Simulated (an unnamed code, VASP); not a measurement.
## Ge: VASP beside the unnamed code

```xyz
6
Lattice="3.9448 0.0000 0.0000 0.0000 6.1494 0.0000 0.0000 0.0000 5.7279" Properties=species:S:1:pos:R:3 pbc="T T T"
Ge    2.9586    1.8732    0.6851
Ge    0.9862    4.2761    5.0428
Ge    0.9862    1.8732    5.0428
Ge    2.9586    4.2761    0.6851
Ge    0.9862    0.0000    3.5452
Ge    2.9586    0.0000    2.1827
```

Alike in both runs: task relaxation of cell and atoms; functional PBE; k mesh 4 × 4 × 4; occupations gaussian, width 0.1 eV; no spin polarisation.

|  | VASP | unnamed code |
| --- | --- | --- |
| version | VASP 6.6.1 | unnamed code |
| potentials or method | VASP PAW PBE potentials, release 64 (Ge_d) | scalar-relativistic, plane waves, PAW |
| plane-wave cutoff (eV) | 600 | 420 |
| valence electrons in the cell | 84 | 84 |

|  | VASP | unnamed code | unnamed code less VASP |
| --- | --- | --- | --- |
| gap on the k mesh at the Fermi level, each at its own relaxed structure (eV) | 0.07 | 0.09 | +0.014 |
| relaxed volume (Å³/atom) | 26.60 | 26.53 | -0.062 |
| relaxed length of the cell vector where the two differ most in proportion (Å) | 6.228 | 6.204 | -0.0243 |

Cost of the runs:

|  | VASP | unnamed code |
| --- | --- | --- |
| wall time | not given | 67 s |
| run on | 1 core | 1 thread |
| processor | Intel Xeon 6975P-C (Granite Rapids) | Arm Neoverse V1 |
| launch command | `mpirun -np 1 vasp_std > vasp.out` | `dft run input.yaml --threads 1 --pin off --max-ram 2560MiB --backend cpu --events-out ev --progress --plain --runs-dir out` |

Each time is that of a single run on a host shared with other jobs, which can slow it. The unnamed code's time covers its whole relaxation, of 5 steps. The unnamed code was a development build. These times show the scale of the cost.
